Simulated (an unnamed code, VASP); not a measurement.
Si3O2 in VASP and in the unnamed code

```
CELL_PARAMETERS angstrom
4.34503 0.00000 0.00000
-2.17252 3.76291 0.00000
0.00000 0.00000 4.93214
ATOMIC_POSITIONS crystal
Si 0.36880 0.36880 0.00000
Si 0.63120 0.00000 0.00000
Si 0.00000 0.63120 0.00000
O 0.33333 0.66667 0.26903
O 0.66667 0.33333 0.73097
```

Change from the starting cell: species swapped into the Ce2O3 type (P321, No. 150).

Alike in both runs: task relaxation of cell and atoms; functional PBE; k mesh 12 × 12 × 8; occupations gaussian, width 0.1 eV; no spin polarisation.

```csv
,VASP,unnamed code
version,VASP 6.6.1,unnamed code
potentials or method,"VASP PAW PBE potentials, release 64 (Si, O)","scalar-relativistic, plane waves, PAW"
plane-wave cutoff (eV),600,420
valence electrons in the cell,24,24
```

|  | VASP | unnamed code | unnamed code less VASP |
| --- | --- | --- | --- |
| gap on the k mesh at the Fermi level, each at its own relaxed structure (eV) | none | none | - |
| relaxed volume (Å³/atom) | 16.24 | 16.74 | +0.502 |
| relaxed length of the cell vector where the two differ most in proportion (Å) | 4.949 | 5.097 | +0.1473 |

A gap of «none» marks a metal or a gap that the smearing closes.

Time and hardware:

- unnamed code: 8.2 min of wall time on 1 thread of an Intel Xeon at 2.5 GHz (Skylake/Cascade Lake), started by `dft run input.yaml --threads 1 --pin off --max-ram 2560MiB --backend cpu --events-out ev --progress --plain --runs-dir out`.

Each time is that of a single run on a shared host, so it is rough. The unnamed code's time covers its whole relaxation, of 10 steps. The unnamed code was a development build.
